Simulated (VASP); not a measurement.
Here is a VASP 6.6.1 calculation.

The input INCAR:

```
  PREC = Accurate
  ENCUT = 600
  EDIFF = 1E-6
  ISMEAR = 0
  SIGMA = 0.01
  LREAL = False
  LASPH = True
  NELM = 120
  ALGO = Normal
  ISIF = 2
  LWAVE = False
  LCHARG = False
  GGA = PE
  NBANDS = 14
  GGA_COMPAT = False
```

The input KPOINTS:

```
Automatic mesh
0
Gamma
  12 12 12
```

File POSCAR:

```
HfC
1.0
    3.2359550853      0.0000000000      0.0000000000
   -1.6179775426      2.8024193094      0.0000000000
    0.0000000000      0.0000000000      2.9132827347
Hf C
1 1
Direct
    0.3333333333      0.6666666667      0.0000000000
    0.6666666667      0.3333333333      0.5000000000
```

Potentials or basis: VASP PAW PBE potentials, release 64 (Hf_pv, C).

Launch:

```sh
$ cat potpaw_PBE.64/Hf_pv/POTCAR potpaw_PBE.64/C/POTCAR > POTCAR
$ mpirun -np 1 vasp_std > vasp.out
```

Question: Predict the band gap on the k mesh.

Answer: Zero (bands 7 and 8 overlap by 0.03 eV).

Question: Estimate the pressure.

Answer: -0.9 GPa.

Stress tensor (GPa, compression positive):
```
-0.68  0.00  0.00
 0.00 -0.68  0.00
 0.00  0.00 -1.35
```

Caveat: spin-orbit coupling is left out, which moves the levels of the heavy elements.

Cost: the PBE single point behind this (2 atoms in its input) took 37 s of wall time on one MPI rank of Intel Xeon (Emerald Rapids). The host was shared, so the time is rough.
